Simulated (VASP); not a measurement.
# Pt (Fm-3m) in VASP: relaxation of cell and atoms with PBEsol

Aim: the relaxation of cell and atoms of Pt with PBEsol.

Program: VASP 6.6.1. These are calculated values, not measurements. Logs are shortened: lines on timing, memory, paths and dates and some standing lists are left out, and cuts for length are marked.

**1. The cell of the first run**

The structure is cubic, space group Fm-3m (No. 225). Conventional cell: a = 3.918 Å, b = 3.918 Å, c = 3.918 Å, α = 90.00°, β = 90.00°, γ = 90.00°. Within 3.7 Å of Pt (site symmetry m-3m) lie 12 Pt at 2.77 Å.

**2. Relaxation of cell and atoms, PBEsol**

Contents of INCAR:

```
SYSTEM = Pt
PREC = Accurate
ENCUT = 500
EDIFF = 1E-7
ISMEAR = -1
SIGMA = 0.15
LREAL = .False.
LASPH = .True.
NELM = 120
ALGO = Normal
ISIF = 3
LWAVE = .False.
LCHARG = .False.
GGA = PS
IBRION = 2
NSW = 80
EDIFFG = -0.001
GGA_COMPAT = .False.
NELMIN = 4
```

Contents of KPOINTS:

```
Automatic mesh
0
Gamma
  20 20 20
  0 0 0
```

Contents of POSCAR:

```
Pt
1.0
    0.0000000000      1.9590400271      1.9590400271
    1.9590400271      0.0000000000      1.9590400271
    1.9590400271      1.9590400271      0.0000000000
Pt
1
Direct
    0.0000000000      0.0000000000      0.0000000000
```

Potentials or basis: VASP PAW PBE potentials, release 64 (Pt).

Started as:

```console
cat potpaw_PBE.64/Pt/POTCAR > POTCAR
mpirun -np 1 vasp_std > vasp.out
```

OUTCAR:

```text
SYSTEM = Pt
   PREC = Accurate
   ENCUT = 500
   EDIFF = 1E-7
   ISMEAR = -1
   LREAL = .False.
   LASPH = .True.
   NELM = 120
   ISIF = 3
   GGA = PS
   IBRION = 2
   NSW = 80
   EDIFFG = -0.001
   NELMIN = 4

 ion  position               nearest neighbor table
   1  0.000  0.000  0.000-

  LATTYP: Found a face centered cubic cell.
 ALAT       =     3.9180800542

  Lattice vectors:

 A1 = (   0.0000000000,   1.9590400271,   1.9590400271)
 A2 = (   1.9590400271,   0.0000000000,   1.9590400271)
 A3 = (   1.9590400271,   1.9590400271,   0.0000000000)

Analysis of symmetry for initial positions (statically):
=====================================================================
 Subroutine PRICEL returns:
 Original cell was already a primitive cell.

 Routine SETGRP: Setting up the symmetry group for a
 face centered cubic supercell.

 Subroutine GETGRP returns: Found 48 space group operations
 (whereof 48 operations were pure point group operations)
 out of a pool of 48 trial point group operations.

The static configuration has the point symmetry O_h .

Analysis of symmetry for dynamics (positions and initial velocities):
=====================================================================
 Subroutine PRICEL returns:
 Original cell was already a primitive cell.

 Routine SETGRP: Setting up the symmetry group for a
 face centered cubic supercell.

 Subroutine GETGRP returns: Found 48 space group operations
 (whereof 48 operations were pure point group operations)
 out of a pool of 48 trial point group operations.

The dynamic configuration has the point symmetry O_h .

 Subroutine INISYM returns: Found 48 space group operations
 (whereof 48 operations are pure point group operations),
 and found     1 'primitive' translations

----------------------------------------------------------------------------------------

                                     Primitive cell

  volume of cell :      15.0370

  direct lattice vectors                    reciprocal lattice vectors
     0.000000000  1.959040027  1.959040027    -0.255227046  0.255227046  0.255227046
     1.959040027  0.000000000  1.959040027     0.255227046 -0.255227046  0.255227046
     1.959040027  1.959040027  0.000000000     0.255227046  0.255227046 -0.255227046

  length of vectors
     2.770500976  2.770500976  2.770500976     0.442066212  0.442066212  0.442066212

  position of ions in fractional coordinates (direct lattice)
     0.000000000  0.000000000  0.000000000

  ion indices of the primitive-cell ions
   primitive index   ion index
                 1           1

----------------------------------------------------------------------------------------

 KPOINTS: Automatic mesh

Automatic generation of k-mesh.
 Grid dimensions read from file:
 generate k-points for:   20   20   20

 Generating k-lattice:

  Cartesian coordinates                     Fractional coordinates (reciprocal lattice)
    -0.012761352  0.012761352  0.012761352     0.050000000  0.000000000  0.000000000
     0.012761352 -0.012761352  0.012761352     0.000000000  0.050000000  0.000000000
     0.012761352  0.012761352 -0.012761352     0.000000000  0.000000000  0.050000000

  Length of vectors
     0.022103311  0.022103311  0.022103311

  Shift w.r.t. Gamma in fractional coordinates (k-lattice)
     0.000000000  0.000000000  0.000000000

 Subroutine IBZKPT returns following result:
 ===========================================

 Found    256 irreducible k-points:

 Following reciprocal coordinates:
            Coordinates               Weight
  0.000000  0.000000  0.000000      1.000000
  0.050000  0.000000  0.000000      8.000000
  0.100000  0.000000  0.000000      8.000000
  0.150000  0.000000  0.000000      8.000000
  0.200000  0.000000  0.000000      8.000000
  0.250000  0.000000  0.000000      8.000000
[... 16 lines left out ...]
 -0.400000  0.050000  0.000000     24.000000
 -0.350000  0.050000  0.000000     24.000000
 [... further k-points ...]
   k-points           NKPTS =    256   k-points in BZ     NKDIM =    256   number of bands    NBANDS=      9
   number of dos      NEDOS =    301   number of ions     NIONS =      1
   total plane-waves  NPLWV =   8000
   dimension x,y,z NGX =    20 NGY =   20 NGZ =   20
   dimension x,y,z NGXF=    40 NGYF=   40 NGZF=   40
   ions per type =               1
   NGX,Y,Z   is equivalent  to a cutoff of  12.00, 12.00, 12.00 a.u.
   NGXF,Y,Z  is equivalent  to a cutoff of  24.00, 24.00, 24.00 a.u.
 SYSTEM =  Pt
   PREC   = accura    normal or accurate (medium, high low for compatibility)
   ISTART =      0    job   : 0-new  1-cont  2-samecut
   ICHARG =      2    charge: 1-file 2-atom 10-const
   ISPIN  =      1    spin polarized calculation?
   LNONCOLLINEAR =      F non collinear calculations
   LSORBIT =      F    spin-orbit coupling
   LASPH  =      T    aspherical Exc in radial PAW
   ENCUT  =  500.0 eV  36.75 Ry    6.06 a.u.   5.05  5.05  5.05*2*pi/ulx,y,z
   NELM   =    120;   NELMIN=  4; NELMDL= -5     # of ELM steps
   EDIFF  = 0.1E-06   stopping-criterion for ELM
   LREAL  =      F    real-space projection
   EDIFFG = -.1E-02   stopping-criterion for IOM
   NSW    =     80    number of steps for IOM
   IBRION =      2    ionic relax: 0-MD 1-quasi-New 2-CG
   NFREE  =      1    steps in history (QN), initial steepest desc. (CG)
   ISIF   =      3    stress and relaxation
   ISYM   =      2    0-nonsym 1-usesym 2-fastsym
   POTIM  = 0.5000    time-step for ionic-motion
   TEBEG  =    0.0;   TEEND  =   0.0 temperature during run
   PSTRESS=    0.0 pullay stress
   NELECT =      10.0000    total number of electrons
   NUPDOWN=      -1.0000    fix difference up-down
   EMIN   =  10.00;   EMAX   =-10.00  energy-range for DOS
   EFERMI =   0.00;   METHOD = LEGACY
   ISMEAR =    -1;   SIGMA  =   0.15  broadening in eV -4-tet -1-fermi 0-gaus
   EFERMI_NEDOS =   21; number of points for ismear=-14 and -15
   IALGO  =     38    algorithm
   IMIX   =      4    mixing-type and parameters
     AMIX     =   0.40;   BMIX     =  1.00
     AMIX_MAG =   1.60;   BMIX_MAG =  1.00
  volume/ion in A,a.u.               =      15.04       101.47
  Fermi-wavevector in a.u.,A,eV,Ry     =   1.428965  2.700352 27.782285  2.041940
  Thomas-Fermi vector in A             =   2.548970
   LORBIT       =      0    0 simple, 1 ext, 2 COOP (PROOUT), +10 PAW based schemes
   GGA     = PS    functional components
   LHFCALC =     F    Hartree Fock is set to
   AEXX    =    0.0000 exact exchange contribution
   IVDW    =     0    specifies the selected vdW correction
   LEPSILON=     F    determine dielectric tensor
   LRPA    =     F    only Hartree local field effects (RPA)
 conjugate gradient relaxation of ions
 non-spin polarized calculation
  energy-cutoff  :      500.00
  volume of cell :       15.04
 maximum number of plane-waves:       392
   NGX = 11   NGY = 11   NGZ = 11

--------------------------------------- Ionic step        1  -------------------------------------------

 number of electron      10.0000001 magnetization

 Free energy of the ion-electron system (eV)
  ---------------------------------------------------
  ext. energy  EPLUGINS =         0.00000000
  ---------------------------------------------------
  free energy    TOTEN  =        -7.02454731 eV

  energy without entropy =       -6.91539408  energy(sigma->0) =       -6.96997070

------------------------ aborting loop because EDIFF is reached ----------------------------------------

  FORCE on cell =-STRESS in cart. coord.  units (eV):
  Direction    XX          YY          ZZ          XY          YZ          ZX
  --------------------------------------------------------------------------------------
  -------------------------------------------------------------------------------------
  Total        0.0373538      0.0373538      0.0373538      0.0000000      0.0000000      0.0000000
  in kB        3.9800219      3.9800219      3.9800219      0.0000000      0.0000000      0.0000000
  external PRESSURE =       3.9800219 kB  Pullay stress =       0.0000000 kB
[... 55 lines left out ...]
  energy  without entropy=       -6.9145179251  energy(sigma->0) =       -6.96943575

--------------------------------------- Ionic step        3  -------------------------------------------

 number of electron      10.0000001 magnetization

 Free energy of the ion-electron system (eV)
  ---------------------------------------------------
  ext. energy  EPLUGINS =         0.00000000
  ---------------------------------------------------
  free energy    TOTEN  =        -7.02457190 eV

  energy without entropy =       -6.91524736  energy(sigma->0) =       -6.96990963

 E-fermi :  11.1534     XC(G=0): -13.6374

 val. band max:       11.1482864059   @ k =  -0.4500   0.2500   0.0500
 cond. band min:      11.1598866183   @ k =   0.4500   0.1000   0.0000
 fundamental gap:      0.0116002124
 Fermi energy:        11.1533742517

 k-point     1 :       0.0000    0.0000    0.0000
  band No.  band energies     occupation
      1       0.8129      2.00000
      2       7.3152      2.00000
      3       7.3152      2.00000
      4       7.3152      2.00000
      5       9.4972      1.99997
      6       9.4972      1.99997
      7      25.7480      0.00000
      8      30.7112      0.00000
      9      30.7112      0.00000
[... 265 lines left out ...]
 k-point    24 :      -0.3500    0.0500    0.0000
  band No.  band energies     occupation
      1       3.7572      2.00000
      2       7.3919      2.00000
      3       7.4809      2.00000
      4       8.2118      2.00000
      5      10.3453      1.99089
      6      10.9998      1.47140
      7      20.2087      0.00000
      8      26.2173      0.00000
      9      30.6560      0.00000

 [... further k-points ...]

------------------------ aborting loop because EDIFF is reached ----------------------------------------

  FORCE on cell =-STRESS in cart. coord.  units (eV):
  Direction    XX          YY          ZZ          XY          YZ          ZX
  --------------------------------------------------------------------------------------
  -------------------------------------------------------------------------------------
  Total       -0.0000651     -0.0000651     -0.0000651     -0.0000000      0.0000000      0.0000000
  in kB       -0.0069264     -0.0069264     -0.0069264     -0.0000000      0.0000000      0.0000000
  external PRESSURE =      -0.0069264 kB  Pullay stress =       0.0000000 kB
[... 16 lines left out ...]
  FREE ENERGIE OF THE ION-ELECTRON SYSTEM (eV)
  ---------------------------------------------------
  free  energy   TOTEN  =        -7.0245719031 eV

  energy  without entropy=       -6.9152473611  energy(sigma->0) =       -6.96990963

 reached required accuracy - stopping structural energy minimisation
```

Wall time 35 s (1 thread of Intel Xeon 8481C, shared host); peak memory 0.16 GiB.

Results:

```
Free energy                           : -7.0246 eV
Relaxed volume                        : 15.06 Å³/atom
Relaxed cell                          : a = 2.772 Å, b = 2.772 Å, c = 2.772 Å, α = 60.00°, β = 60.00°, γ = 60.00°
Space group after relaxing (to 0.1 Å) : Fm-3m (No. 225)
Energy gained by relaxing             : 0.0 meV/atom
Ionic steps                           : 3
Pressure after relaxing               : 0.0 GPa
Band gap on the k mesh                : zero (bands 5 and 6 overlap by 2.25 eV)
```

Final structure:
```
CELL_PARAMETERS angstrom
0.00000 1.95993 1.95993
1.95993 0.00000 1.95993
1.95993 1.95993 0.00000
ATOMIC_POSITIONS crystal
Pt 0.00000 0.00000 0.00000
```

Caveat: the PAW data sets were made with another functional, which shifts forces and pressure a little; spin-orbit coupling is left out, which moves the levels of the heavy elements.
